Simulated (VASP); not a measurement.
**Ti: single point with PBE**

Ti:

```
CELL_PARAMETERS angstrom
2.68007 0.00000 0.00000
0.00000 2.68007 0.00000
0.00000 0.00000 2.64046
ATOMIC_POSITIONS crystal
Ti 0.00000 0.00000 0.00000
```

This isn't the form of Ti at room conditions, which is hcp.

This cell differs from its parent crystal: x and y stretched by +1.5 %, z held.

| Quantity | Value |
| --- | --- |
| Program | VASP 6.6.1 |
| Task | single point |
| Functional | PBE |
| Potentials or basis | VASP PAW PBE potentials, release 64 (Ti_sv) |
| Cutoff | 520 eV |
| k mesh | 15 × 15 × 15 |
| Occupations | fermi-dirac, width 0.05 eV |
| Spin | no spin polarisation |
| Dipole correction | no |
| Further INCAR settings | ALGO = Normal; EDIFF = 1e-06; NBANDS = 12 |

The pressure is -2.3 GPa and the band gap on the k mesh is zero (bands 6 and 7 overlap by 1.82 eV).

Stress tensor (GPa, compression positive):
```
-2.20  0.00  0.00
 0.00 -2.20  0.00
 0.00  0.00 -2.53
```

Levels at points of the mesh, in eV from the Fermi level:
```tsv
k point	band 3	band 4	band 5	band 6	band 7	band 8	band 9	band 10
(0.00, 0.00, 0.00)	-32.44	-32.38	-5.63	-1.22	-1.20	3.74	3.81	3.81
```

It took 54 s on 1 thread of Intel Xeon 8259CL, with other jobs on the host, peak memory 0.17 GiB.

Caveat: the cell differs from its parent crystal (x and y stretched by +1.5 %, z held).
